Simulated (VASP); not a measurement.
Input of a VASP 6.6.1 run:

Contents of INCAR:

```
PREC = Accurate
ENCUT = 520
EDIFF = 1E-6
ISMEAR = -1
SIGMA = 0.05
LREAL = False
LASPH = True
NELM = 60
ALGO = Fast
ISIF = 2
LWAVE = False
LCHARG = False
GGA = PE
NBANDS = 8
```

KPOINTS

```
regular mesh
0
Gamma
  11 12 12
```

Contents of POSCAR:

```
Al
1.0
   -1.4135230151      1.9898272071      1.4052149870
    1.4377545463     -2.0018384549      1.4616367395
    1.4266161461      2.0282105495     -1.4386307392
Al
1
Direct
    0.0000000000      0.0000000000      0.0000000000
```

Potentials or basis: VASP PAW PBE potentials, release 64 (Al).

The run is started by

```console
$ cat potpaw_PBE.64/Al/POTCAR > POTCAR
$ mpirun -np 1 vasp_std > vasp.out
```

**Question.** What does it give for the pressure?

**Answer.** 0.0 GPa.

**Question.** What does it give for the band gap on the k mesh?

**Answer.** Zero (an odd number of electrons rules out a gap without spin polarisation).

Timing: the PBE single point behind this needed 24 s on one MPI rank of Intel Xeon 6975P-C (Granite Rapids). The host was shared with other jobs.
